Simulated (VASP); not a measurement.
# Si11N16 (a cell with a defect): single point with PBE

The system is Si11N16 (a cell with a defect).

```xyz
27
Lattice="7.6639 0.0000 0.0000 -3.8320 6.6372 0.0000 0.0000 0.0000 5.8525" Properties=species:S:1:pos:R:3 pbc="T T T"
Si   -1.4423    5.4700    2.1845
Si    2.2751    1.4897   -2.1933
Si    4.0010    3.9541    0.7331
Si   -0.1846    2.6678    2.2058
Si    1.5847    5.0966    2.1907
Si    5.2325    1.1470    0.7332
Si   -1.4423    5.4700    5.1341
Si    4.0049    3.9697    3.6594
Si   -0.1844    2.6677    5.1134
Si    1.5847    5.0965    5.1282
Si    5.2421    1.1512    3.6595
N    -0.0199    4.4024    2.2047
N     3.9207    2.2411    0.7331
N     4.7804    4.4831    2.2055
N    -1.2522    6.2571    0.7330
N     2.4169    4.7004    0.7332
N     1.4199    2.0903    2.2883
N    -0.9266    2.0999    0.7333
N     5.2617    0.2069    2.2056
N    -0.0199    4.4025    5.1142
N     3.8549    2.2157    3.6592
N     4.7802    4.4835    5.1132
N    -1.4414    6.3996    3.6593
N     2.4042    4.6549    3.6594
N     1.4203    2.0907    5.0303
N    -1.0656    2.2173    3.6597
N     5.2617    0.2069    5.1134
```

```yaml
Program: VASP 6.6.1
Task: single point
Functional: PBE
Potentials_or_basis: VASP PAW PBE potentials, release 64 (Si, N)
Cutoff: 520 eV
k_mesh: 1 × 1 × 1
Occupations: fermi-dirac, width 0.01 eV
Spin: no spin polarisation
Dipole_correction: no
Further_INCAR_settings: ALGO = Normal; EDIFF = 1e-06; NBANDS = 81
```

```json
{
 "Pressure": "2.3 GPa",
 "Largest force": "0.022 eV/Å"
}
```

Forces on the atoms (eV/Å):
```
Si  -0.004 -0.004  0.020
Si   0.012 -0.012  0.001
Si  -0.008  0.020 -0.002
Si  -0.007  0.007 -0.004
Si   0.008  0.000  0.000
Si   0.008 -0.020 -0.001
Si  -0.004 -0.002 -0.018
Si  -0.006  0.000 -0.001
Si  -0.008  0.008  0.003
Si   0.008  0.001 -0.001
Si  -0.002  0.002  0.001
N   -0.009 -0.001  0.004
N   -0.001  0.008 -0.001
N    0.006  0.002  0.005
N    0.008  0.005 -0.001
N    0.006 -0.008  0.001
N   -0.005  0.000  0.010
N   -0.006  0.002  0.000
N    0.001 -0.002  0.002
N   -0.009 -0.002 -0.003
N    0.001 -0.005  0.001
N    0.006 -0.001 -0.004
N    0.004 -0.001  0.001
N    0.002  0.004  0.000
N   -0.005 -0.001 -0.009
N    0.005  0.000  0.000
N    0.000 -0.002 -0.002
```

Stress tensor (GPa, compression positive):
```
 0.48  0.06  0.00
 0.06 -2.47  0.00
 0.00  0.00  8.78
```

Levels at points of the mesh, in eV from the Fermi level:
```tsv
k point	band 60	band 61	band 62	band 63	band 64	band 65
(0.00, 0.00, 0.00)	-0.25	-0.05	-0.04	0.04	0.26	4.57
```

Run time: 70 s on 1 thread of Intel Xeon 8481C, with other jobs on the host, peak memory 0.38 GiB.

Caveat: the k points lie up to 1.07 Å⁻¹ apart, too coarse for converged energies, forces and pressures.
